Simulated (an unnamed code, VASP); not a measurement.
HfO2 in VASP and in the unnamed code

```
Hf O
1.0
     0.00000    2.52944    2.52944
     2.52944    0.00000    2.52944
     2.52944    2.52944    0.00000
Hf O
1 2
Direct
  0.00000 0.00000 0.00000
  0.25000 0.25000 0.25000
  0.75000 0.75000 0.75000
```

Alike in both runs: functional r2SCAN; k mesh 8 × 8 × 8; occupations gaussian, width 0.02 eV; no spin polarisation.

The unnamed code relaxed the structure, and its values are those at the end. VASP's run is a single point on that final structure, the one shown.

|  | VASP | unnamed code |
| --- | --- | --- |
| version | VASP 6.6.1 | unnamed code |
| potentials or method | VASP PAW PBE potentials, release 64 (Hf_pv, O) | scalar-relativistic, plane waves, PAW |
| plane-wave cutoff (eV) | 660 | 500 |
| valence electrons in the cell | 22 | 38 |

|  | VASP | unnamed code | unnamed code less VASP |
| --- | --- | --- | --- |
| gap on the k mesh at the Fermi level (eV) | 4.32 | 4.30 | -0.016 |
| least direct gap on the mesh (eV) | 4.32 | 4.30 | -0.016 |
| pressure (GPa) | -4.4 | 0.0 | +4.38 |

VASP's potentials were made for PBE, not for r2SCAN. One of these differences is far larger than is usual between the two programs; its cause wasn't traced. VASP's potentials hold 22 valence electrons a cell and the unnamed code's 38, so a difference there can come from the potentials and not from the codes.

Neither program's run includes spin-orbit coupling.

Time and hardware:

|  | VASP | unnamed code |
| --- | --- | --- |
| wall time | not given | 3.6 s |
| run on | 1 core | 4 threads |
| processor | Intel Xeon 8481C | Intel Xeon Platinum 8488C (Sapphire Rapids) |
| launch command | `mpirun -np 1 vasp_std > vasp.out` | `dft run input.yaml --threads 4 --pin off --max-ram 10240MiB --backend cpu --events-out ev --progress --plain --runs-dir out` |

Each time is that of a single run on a shared host, so it is rough. The unnamed code's time covers its whole relaxation, of 6 steps. The unnamed code was a development build. These times show the scale of the cost.
